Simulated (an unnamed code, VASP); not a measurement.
## GeSe in VASP and in the unnamed code

```
Ge Se
1.0
    11.17184    0.00000    0.00000
     0.00000    3.88058    0.00000
     0.00000    0.00000    4.52686
Ge Se
4 4
Cartesian
  1.4097 2.9104 3.9776
  6.9956 2.9104 2.8126
  4.1762 0.9701 1.7142
  9.7622 0.9701 0.5492
  9.5252 2.9104 2.2709
  3.9393 2.9104 -0.0075
  7.2326 0.9701 4.5343
  1.6467 0.9701 2.2560
```

Alike in both runs: functional PBE; k mesh 4 × 8 × 6; occupations fermi-dirac, width 0.02 eV; no spin polarisation.

The unnamed code relaxed the structure, and its values are those at the end. VASP's run is a single point on that final structure, the one shown.

|  | VASP | unnamed code |
| --- | --- | --- |
| version | VASP 6.6.1 | unnamed code |
| potentials or method | VASP PAW PBE potentials, release 64 (Ge_d, Se) | PAW plane waves |
| plane-wave cutoff (eV) | 500 | 420 |
| valence electrons in the cell | 80 | 120 |

|  | VASP | unnamed code | unnamed code less VASP |
| --- | --- | --- | --- |
| gap on the k mesh at the Fermi level (eV) | 0.87 | 0.87 | +0.007 |
| pressure (GPa) | 0.0 | 0.0 | -0.01 |
| rms of the force components (eV/Å) | 0.009 | 0.002 | -0.0073 |

VASP's potentials hold 80 valence electrons a cell and the unnamed code's 120, so a difference there can come from the potentials and not from the codes.

Cost of the runs:

- unnamed code: 254 s of wall time on 2 threads of an Intel Xeon 6975P-C (Granite Rapids), started by `dft run input.yaml --threads 2 --pin off --max-ram 5120MiB --backend cpu --events-out ev --progress --plain --runs-dir out`.

Each run was timed once on a host shared with other jobs, which can slow it. The unnamed code's time covers its whole relaxation, of 7 steps. The unnamed code was a development build.
